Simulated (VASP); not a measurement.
Write the native input for VASP 6.6.1 that does the following.

```
Task                   : single point
Functional             : PBE
Potentials or basis    : VASP PAW PBE potentials, release 64 (Ce)
Cutoff                 : 500 eV
k mesh                 : 11 × 11 × 11
Occupations            : gaussian, width 0.03 eV
Spin                   : collinear spin, ferromagnetic start
Starting moments       : [1.0] μB
Dipole correction      : no
Further INCAR settings : ALGO = Normal; EDIFF = 1e-06; NBANDS = 16
```

The structure of Ce lies in POSCAR:

```
Ce
1.0
    0.0000000000      2.3680617045      2.3680617045
    2.3680617045      0.0000000000      2.3680617045
    2.3680617045      2.3680617045      0.0000000000
Ce
1
Direct
    0.0000000000      0.0000000000      0.0000000000
```

One way to write it, as run:

INCAR

```
  PREC = Accurate
  ENCUT = 500
  EDIFF = 1E-6
  ISMEAR = 0
  SIGMA = 0.03
  LREAL = False
  LASPH = True
  NELM = 200
  ALGO = Normal
  ISIF = 2
  LWAVE = False
  LCHARG = True
  ISPIN = 2
  MAGMOM = 1
  LORBIT = 11
  LMAXMIX = 6
  GGA = PE
  LELF = True
  LVHAR = True
  NBANDS = 16
  GGA_COMPAT = False
```

KPOINTS

```
Automatic mesh
0
Gamma
  11 11 11
```

Potentials or basis: VASP PAW PBE potentials, release 64 (Ce).

The run is started by

```console
$ cat potpaw_PBE.64/Ce/POTCAR > POTCAR
$ mpirun -np 1 vasp_std > vasp.out
```

It gave:

```
Pressure                                              : -0.2 GPa
Band gap on the k mesh                                : zero (filled and empty bands overlap)
Net moment                                            : 0.00 μB per cell
Valence electrons inside the program's atomic spheres : Ce 9.92
```

Caveat: the magnetic or orbital state may not be the lowest; the moments typed at the start vanished in this run; spin-orbit coupling is left out, which moves the levels of the heavy elements; semilocal functionals describe open f shells poorly, which spoils levels, moments and volumes.

It took 34 s on 1 thread of Intel Xeon 8481C, on a shared host, peak memory 0.18 GiB.
